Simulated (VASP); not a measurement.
# Hf2S (P4/mmm) in VASP: single point with PBE

Aim: the single point of Hf2S with PBE.

Program: VASP 6.6.1. These are calculated values, not measurements. Logs are shortened: lines on timing, memory, paths and dates and some standing lists are left out, and cuts for length are marked.

### 1 The cell of the first run

Symmetry: P4/mmm, No. 123, tetragonal system. The conventional cell has a = 3.262 Å, b = 3.262 Å, c = 6.519 Å, α = 90.00°, β = 90.00°, γ = 90.00°. Hf (site symmetry 4mm) has 1 S at 2.01 Å and 1 Hf at 2.49 Å within 2.7 Å. Within 2.7 Å of S (site symmetry 4/mmm) lie 2 Hf at 2.01 Å.

### 2 Single point, PBE

The input, INCAR:

```
PREC = Accurate ; ENCUT = 520
EDIFF = 1E-6 ; ISMEAR = 0
SIGMA = 0.1 ; LREAL = False
LASPH = True ; NELM = 60
ALGO = Normal ; ISIF = 2
LWAVE = False ; LCHARG = False
GGA = PE ; NBANDS = 20
```

The input, KPOINTS:

```
Automatic mesh
0
Gamma
  6 6 4
```

The input, POSCAR:

```
Hf2S
1.0
    3.2615162300      0.0000000000      0.0000000000
    0.0000000000      3.2615162300      0.0000000000
    0.0000000000      0.0000000000      6.5193624000
Hf S
2 1
Direct
    0.0000000000      0.0000000000      0.8088516300
    0.0000000000      0.0000000000      0.1911483700
    0.0000000000      0.0000000000      0.5000000000
```

Potentials or basis: VASP PAW PBE potentials, release 64 (Hf_pv, S).

Run with:

```bash
$ cat potpaw_PBE.64/Hf_pv/POTCAR potpaw_PBE.64/S/POTCAR > POTCAR
$ mpirun -np 1 vasp_std > vasp.out
```

OUTCAR:

```text
PREC = Accurate
   ENCUT = 520
   EDIFF = 1E-6
   ISMEAR = 0
   LREAL = False
   LASPH = True
   NELM = 60
   ISIF = 2
   GGA = PE

 ion  position               nearest neighbor table
   1  0.000  0.000  0.809-   3 2.01   2 2.49
   2  0.000  0.000  0.191-   3 2.01   1 2.49
   3  0.000  0.000  0.500-   1 2.01   2 2.01

  LATTYP: Found a simple tetragonal cell.
 ALAT       =     3.2615162300
 C/A-ratio  =     1.9988747381

  Lattice vectors:

 A1 = (   3.2615162300,   0.0000000000,   0.0000000000)
 A2 = (   0.0000000000,   3.2615162300,   0.0000000000)
 A3 = (   0.0000000000,   0.0000000000,   6.5193624000)

Analysis of symmetry for initial positions (statically):
=====================================================================
 Subroutine PRICEL returns:
 Original cell was already a primitive cell.

 Routine SETGRP: Setting up the symmetry group for a
 simple tetragonal supercell.

 Subroutine GETGRP returns: Found 16 space group operations
 (whereof 16 operations were pure point group operations)
 out of a pool of 16 trial point group operations.

The static configuration has the point symmetry D_4h.

Analysis of symmetry for dynamics (positions and initial velocities):
=====================================================================
 Subroutine PRICEL returns:
 Original cell was already a primitive cell.

 Routine SETGRP: Setting up the symmetry group for a
 simple tetragonal supercell.

 Subroutine GETGRP returns: Found 16 space group operations
 (whereof 16 operations were pure point group operations)
 out of a pool of 16 trial point group operations.

The dynamic configuration has the point symmetry D_4h.

 Subroutine INISYM returns: Found 16 space group operations
 (whereof 16 operations are pure point group operations),
 and found     1 'primitive' translations

----------------------------------------------------------------------------------------

                                     Primitive cell

  volume of cell :      69.3496

  direct lattice vectors                    reciprocal lattice vectors
     3.261516230  0.000000000  0.000000000     0.306605863  0.000000000  0.000000000
     0.000000000  3.261516230  0.000000000     0.000000000  0.306605863  0.000000000
     0.000000000  0.000000000  6.519362400     0.000000000  0.000000000  0.153389233

  length of vectors
     3.261516230  3.261516230  6.519362400     0.306605863  0.306605863  0.153389233

  position of ions in fractional coordinates (direct lattice)
     0.000000000  0.000000000  0.808851630
     0.000000000  0.000000000  0.191148370
     0.000000000  0.000000000  0.500000000

  ion indices of the primitive-cell ions
   primitive index   ion index
                 1           1
                 2           2
                 3           3

----------------------------------------------------------------------------------------

 KPOINTS: Automatic mesh

Automatic generation of k-mesh.
 Grid dimensions read from file:
 generate k-points for:    6    6    4

 Generating k-lattice:

  Cartesian coordinates                     Fractional coordinates (reciprocal lattice)
     0.051100977  0.000000000  0.000000000     0.166666667  0.000000000  0.000000000
     0.000000000  0.051100977  0.000000000     0.000000000  0.166666667  0.000000000
     0.000000000  0.000000000  0.038347308     0.000000000  0.000000000  0.250000000

  Length of vectors
     0.051100977  0.051100977  0.038347308

  Shift w.r.t. Gamma in fractional coordinates (k-lattice)
     0.000000000  0.000000000  0.000000000

 Subroutine IBZKPT returns following result:
 ===========================================

 Found     30 irreducible k-points:

 Following reciprocal coordinates:
            Coordinates               Weight
  0.000000  0.000000  0.000000      1.000000
  0.166667  0.000000  0.000000      4.000000
  0.333333  0.000000  0.000000      4.000000
  0.500000  0.000000  0.000000      2.000000
  0.166667  0.166667  0.000000      4.000000
  0.333333  0.166667  0.000000      8.000000
[... 16 lines left out ...]
  0.333333  0.000000  0.500000      4.000000
  0.500000  0.000000  0.500000      2.000000
 [... further k-points ...]
   k-points           NKPTS =     30   k-points in BZ     NKDIM =     30   number of bands    NBANDS=     20
   number of dos      NEDOS =    301   number of ions     NIONS =      3
   total plane-waves  NPLWV =  27648
   dimension x,y,z NGX =    24 NGY =   24 NGZ =   48
   dimension x,y,z NGXF=    48 NGYF=   48 NGZF=   96
   ions per type =               2   1
   NGX,Y,Z   is equivalent  to a cutoff of  12.23, 12.23, 12.24 a.u.
   NGXF,Y,Z  is equivalent  to a cutoff of  24.47, 24.47, 24.48 a.u.
 SYSTEM =  unknown system
   PREC   = accura    normal or accurate (medium, high low for compatibility)
   ISTART =      0    job   : 0-new  1-cont  2-samecut
   ICHARG =      2    charge: 1-file 2-atom 10-const
   ISPIN  =      1    spin polarized calculation?
   LNONCOLLINEAR =      F non collinear calculations
   LSORBIT =      F    spin-orbit coupling
   LASPH  =      T    aspherical Exc in radial PAW
   ENCUT  =  520.0 eV  38.22 Ry    6.18 a.u.   6.06  6.06 12.12*2*pi/ulx,y,z
   NELM   =     60;   NELMIN=  2; NELMDL= -5     # of ELM steps
   EDIFF  = 0.1E-05   stopping-criterion for ELM
   LREAL  =      F    real-space projection
   EDIFFG = 0.1E-04   stopping-criterion for IOM
   NSW    =      0    number of steps for IOM
   IBRION =     -1    ionic relax: 0-MD 1-quasi-New 2-CG
   NFREE  =      0    steps in history (QN), initial steepest desc. (CG)
   ISIF   =      2    stress and relaxation
   ISYM   =      2    0-nonsym 1-usesym 2-fastsym
   POTIM  = 0.5000    time-step for ionic-motion
   TEBEG  =    0.0;   TEEND  =   0.0 temperature during run
   PSTRESS=    0.0 pullay stress
   NELECT =      26.0000    total number of electrons
   NUPDOWN=      -1.0000    fix difference up-down
   EMIN   =  10.00;   EMAX   =-10.00  energy-range for DOS
   EFERMI =   0.00;   METHOD = LEGACY
   ISMEAR =     0;   SIGMA  =   0.10  broadening in eV -4-tet -1-fermi 0-gaus
   EFERMI_NEDOS =   21; number of points for ismear=-14 and -15
   IALGO  =     38    algorithm
   IMIX   =      4    mixing-type and parameters
     AMIX     =   0.40;   BMIX     =  1.00
     AMIX_MAG =   1.60;   BMIX_MAG =  1.00
  volume/ion in A,a.u.               =      23.12       156.00
  Fermi-wavevector in a.u.,A,eV,Ry     =   1.180460  2.230746 18.959520  1.393485
  Thomas-Fermi vector in A             =   2.316752
   LORBIT       =      0    0 simple, 1 ext, 2 COOP (PROOUT), +10 PAW based schemes
   GGA     = PE    functional components
   LHFCALC =     F    Hartree Fock is set to
   AEXX    =    0.0000 exact exchange contribution
   IVDW    =     0    specifies the selected vdW correction
   LEPSILON=     F    determine dielectric tensor
   LRPA    =     F    only Hartree local field effects (RPA)
 non-spin polarized calculation
 Gauss-broadening in eV      SIGMA  =   0.10
  energy-cutoff  :      520.00
  volume of cell :       69.35
 maximum number of plane-waves:      1904
   NGX = 13   NGY = 13   NGZ = 25

 number of electron      26.0000001 magnetization

 Free energy of the ion-electron system (eV)
  ---------------------------------------------------
  ext. energy  EPLUGINS =         0.00000000
  ---------------------------------------------------
  free energy    TOTEN  =       -19.61896176 eV

  energy without entropy =      -19.60877863  energy(sigma->0) =      -19.61387020

 E-fermi :   4.2682     XC(G=0): -10.2518

 val. band max:        4.2181646256   @ k =   0.0000   0.0000   0.5000
 cond. band min:       4.2908028887   @ k =   0.3333   0.1667   0.5000
 fundamental gap:      0.0726382632
 Fermi energy:         4.2681638287

 k-point     1 :       0.0000    0.0000    0.0000
  band No.  band energies     occupation
      1     -27.8099      2.00000
      2     -26.2516      2.00000
      3     -26.2074      2.00000
      4     -26.2074      2.00000
      5     -26.0109      2.00000
      6     -26.0109      2.00000
[... 12 lines left out ...]
     19       7.6779      0.00000
     20       8.6413      0.00000

 k-point     2 :       0.1667    0.0000    0.0000
  band No.  band energies     occupation
      1     -27.7994      2.00000
      2     -26.2915      2.00000
      3     -26.2451      2.00000
      4     -26.2005      2.00000
      5     -26.0871      2.00000
      6     -26.0046      2.00000
[... 12 lines left out ...]
     19       7.7266      0.00000
     20       8.1786      0.00000

 k-point     3 :       0.3333    0.0000    0.0000
  band No.  band energies     occupation
      1     -27.7784      2.00000
      2     -26.4558      2.00000
      3     -26.2407      2.00000
      4     -26.2279      2.00000
      5     -26.1867      2.00000
      6     -25.9921      2.00000
[... 12 lines left out ...]
     19       7.7439      0.00000
     20       8.0521      0.00000

 k-point     4 :       0.5000    0.0000    0.0000
  band No.  band energies     occupation
      1     -27.7679      2.00000
      2     -26.5362      2.00000
      3     -26.3107      2.00000
      4     -26.2247      2.00000
      5     -26.1798      2.00000
      6     -25.9859      2.00000
[... 12 lines left out ...]
     19       8.0923      0.00000
     20       8.4608      0.00000

 k-point     5 :       0.1667    0.1667    0.0000
  band No.  band energies     occupation
      1     -27.7891      2.00000
      2     -26.2865      2.00000
      3     -26.2813      2.00000
      4     -26.2387      2.00000
      5     -26.0822      2.00000
      6     -26.0785      2.00000
[... 12 lines left out ...]
     19       7.3504      0.00000
     20       7.5261      0.00000
[... 353 lines left out ...]
      6     -26.0136      2.00000
[... 12 lines left out ...]
     19       9.2914      0.00000
     20      10.4193      0.00000

 k-point    22 :       0.1667    0.0000    0.5000
  band No.  band energies     occupation
      1     -27.7074      2.00000
      2     -26.3704      2.00000
      3     -26.2885      2.00000
      4     -26.1980      2.00000
      5     -26.0903      2.00000
      6     -26.0073      2.00000
[... 12 lines left out ...]
     19       8.6854      0.00000
     20      10.9928      0.00000

 k-point    23 :       0.3333    0.0000    0.5000
  band No.  band energies     occupation
      1     -27.6883      2.00000
      2     -26.4521      2.00000
      3     -26.3542      2.00000
      4     -26.2407      2.00000
      5     -26.1842      2.00000
      6     -25.9948      2.00000
[... 12 lines left out ...]
     19       8.1122      0.00000
     20      10.5660      0.00000

 k-point    24 :       0.5000    0.0000    0.5000
  band No.  band energies     occupation
      1     -27.6787      2.00000
      2     -26.5321      2.00000
      3     -26.3454      2.00000
      4     -26.3151      2.00000
      5     -26.1773      2.00000
      6     -25.9885      2.00000
[... 12 lines left out ...]
     19       8.4937      0.00000
     20      10.2674      0.00000

 [... further k-points ...]

------------------------ aborting loop because EDIFF is reached ----------------------------------------

  FORCE on cell =-STRESS in cart. coord.  units (eV):
  Direction    XX          YY          ZZ          XY          YZ          ZX
  --------------------------------------------------------------------------------------
  -------------------------------------------------------------------------------------
  Total       -2.5854792     -2.5854792     42.1555562      0.0000000     -0.0000000      0.0000000
  in kB      -59.7320495    -59.7320495    973.9153134      0.0000000     -0.0000000      0.0000000
  external PRESSURE =     284.8170715 kB  Pullay stress =       0.0000000 kB

 VOLUME and BASIS-vectors are now :
 -----------------------------------------------------------------------------
  energy-cutoff  :      520.00
  volume of cell :       69.35
      direct lattice vectors                 reciprocal lattice vectors
     3.261516230  0.000000000  0.000000000     0.306605863  0.000000000  0.000000000
     0.000000000  3.261516230  0.000000000     0.000000000  0.306605863  0.000000000
     0.000000000  0.000000000  6.519362400     0.000000000  0.000000000  0.153389233

 POSITION                                       TOTAL-FORCE (eV/Angst)
 -----------------------------------------------------------------------------------
      0.00000      0.00000      5.27320        -0.000000      0.000000      7.169145
      0.00000      0.00000      1.24617         0.000000      0.000000     -7.169145
      0.00000      0.00000      3.25968        -0.000000      0.000000      0.000000
 -----------------------------------------------------------------------------------
    total drift:                                0.000000     -0.000000      0.000000

  FREE ENERGIE OF THE ION-ELECTRON SYSTEM (eV)
  ---------------------------------------------------
  free  energy   TOTEN  =       -19.6189617630 eV

  energy  without entropy=      -19.6087786346  energy(sigma->0) =      -19.61387020
```

It took 28 s on 1 thread of AMD EPYC 7R43 (Zen 3), shared host; peak memory 0.15 GiB.

What came out:

```
Free energy            : -19.6190 eV
Pressure               : 28.5 GPa
Largest force          : 7.169 eV/Å
Band gap on the k mesh : zero (band 13 reaches 4.44 eV, above the bottom of band 14 at 3.55 eV)
```

Forces on the atoms (eV/Å):
```
Hf   0.000  0.000  7.169
Hf   0.000  0.000 -7.169
S    0.000  0.000  0.000
```

Levels at points of the mesh, in eV from the Fermi level:
| k point | band 11 | band 12 | band 13 | band 14 | band 15 | band 16 |
| --- | --- | --- | --- | --- | --- | --- |
| (0.00, 0.00, 0.00) | -2.91 | -2.12 | -1.13 | -0.67 | 0.25 | 3.35 |
| (0.50, 0.00, 0.00) | -1.97 | -1.54 | -0.27 | 0.15 | 0.57 | 2.12 |
| (0.50, 0.50, 0.00) | -1.98 | -0.15 | 0.15 | 0.15 | 1.17 | 1.17 |
| (0.00, 0.00, 0.50) | -2.57 | -2.57 | -0.95 | -0.05 | 0.79 | 0.79 |
| (0.50, 0.00, 0.50) | -2.16 | -1.76 | -0.53 | 0.41 | 1.12 | 2.26 |
| (0.50, 0.50, 0.50) | -1.71 | -1.56 | -1.56 | -0.72 | 3.39 | 3.39 |

Caveat: spin-orbit coupling is left out, which moves the levels of the heavy elements; forces of over 1 eV/Å act on the atoms, so gaps and moduli don't describe the material at rest.
